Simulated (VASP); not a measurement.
**SiC: single point with LDA**

Crystal: SiC.

```xyz
4
Lattice="3.0760 0.0000 0.0000 -1.5380 2.6639 0.0000 0.0000 0.0000 5.0480" Properties=species:S:1:pos:R:3 pbc="T T T"
Si    0.0000    1.5509    0.0000
Si    1.5380    1.1130    2.5240
C     0.0000    1.9801    1.9435
C     1.5380    0.6838    4.4675
```

This cell differs from its parent crystal: atoms displaced along a vibrational mode.

* Program: VASP 6.6.1
* Task: single point
* Functional: LDA
* Potentials or basis: VASP PAW LDA potentials, release 64 (Si, C)
* Cutoff: 520 eV
* k mesh: 12 × 12 × 6
* Occupations: gaussian, width 0.05 eV
* Spin: no spin polarisation

- Pressure: -4.6 GPa
- Largest force: 1.591 eV/Å
- Band gap on the k mesh: 1.65 eV (least direct gap 3.83 eV)

Forces in eV/Å, atoms in the order of the input:
```
Si   0.000  1.385  0.783
Si   0.000 -1.385  0.783
C    0.000 -0.708 -0.783
C    0.000  0.708 -0.783
```

Stress tensor (GPa, compression positive):
```
-3.07  0.00  0.00
 0.00 -4.59  0.00
 0.00  0.00 -6.07
```

Levels at points of the mesh, in eV from the valence-band top:
| k point | band 5 | band 6 | band 7 | band 8 | band 9 | band 10 | band 11 | band 12 |
| --- | --- | --- | --- | --- | --- | --- | --- | --- |
| (0.00, 0.00, 0.00) | -1.72 | -1.00 | -0.48 | 0.00 | 4.57 | 5.33 | 5.76 | 6.88 |
| (0.50, 0.00, 0.00) | -5.69 | -3.67 | -3.16 | -2.03 | 2.71 | 3.22 | 5.55 | 6.47 |
| (0.00, 0.50, 0.00) | -5.35 | -3.88 | -3.81 | -1.90 | 1.93 | 4.67 | 6.67 | 6.85 |
| (0.00, 0.00, 0.50) | -1.36 | -1.36 | -1.11 | -1.11 | 5.35 | 5.35 | 6.57 | 6.57 |
| (0.50, 0.00, 0.50) | -3.20 | -3.20 | -2.24 | -2.24 | 2.61 | 2.61 | 4.56 | 4.56 |
| (0.00, 0.50, 0.50) | -3.05 | -3.05 | -2.21 | -2.21 | 2.65 | 2.65 | 4.17 | 4.17 |

It took 34 s on 1 thread of Intel(R) Xeon(R) 6975P-C (Granite Rapids) (shared host), peak memory 0.2 GiB.

Caveat: the cell differs from its parent crystal (atoms displaced along a vibrational mode); the cell stands under tension; forces of over 1 eV/Å act on the atoms, so gaps and moduli don't describe the material at rest. A k mesh can miss the band edges.
